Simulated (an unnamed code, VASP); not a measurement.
## Mg3Cd2Te3 in VASP and in the unnamed code

```
Mg Cd Te
1.0
     4.36346    0.00000    0.00000
     0.00000    4.36346    0.00000
     0.00000    0.00000    9.85783
Mg Cd Te
3 2 3
Direct
  0.00000 0.50000 0.75254
  0.50000 0.00000 0.24746
  0.50000 0.50000 0.00000
  0.50000 0.00000 0.74962
  0.00000 0.50000 0.25038
  0.00000 0.00000 0.50000
  0.00000 0.00000 0.00000
  0.50000 0.50000 0.50000
```

Change from the starting cell: species swapped into the Nb2Al3Ga3 type (P-4m2, No. 115).

Alike in both runs: task relaxation of cell and atoms; functional PBE; k mesh 4 × 4 × 2; occupations gaussian, width 0.2 eV; no spin polarisation.

|  | VASP | unnamed code |
| --- | --- | --- |
| version | VASP 6.6.1 | unnamed code |
| potentials or method | VASP PAW PBE potentials, release 64 (Mg, Cd, Te) | scalar-relativistic, plane waves, PAW |
| plane-wave cutoff (eV) | 600 | 420 |
| valence electrons in the cell | 48 | 118 |

The unnamed code gave:

- gap on the k mesh at the Fermi level, each at its own relaxed structure (eV): none
- relaxed volume (Å³/atom): 25.79
- relaxed length of the cell vector where the two differ most in proportion (Å): 9.413

Question: What did VASP give for the same quantities?

Answer: gap on the k mesh at the Fermi level, each at its own relaxed structure (eV): none; relaxed volume (Å³/atom): 25.94; relaxed length of the cell vector where the two differ most in proportion (Å): 9.197.

A gap of «none» marks a metal or a gap that the smearing closes. VASP's potentials hold 48 valence electrons a cell and the unnamed code's 118, so a difference there can come from the potentials and not from the codes.

Spin-orbit coupling is off throughout.

Cost of the runs:

- unnamed code: 63 s of wall time on 1 thread of an Intel Xeon Platinum 8375C (Ice Lake), started by `dft run input.yaml --threads 1 --pin off --max-ram 2560MiB --backend cpu --events-out ev --progress --plain --runs-dir out`.

Each run was timed once on a shared host, so it is rough. The unnamed code's time covers its whole relaxation, of 5 steps. The unnamed code was a development build.
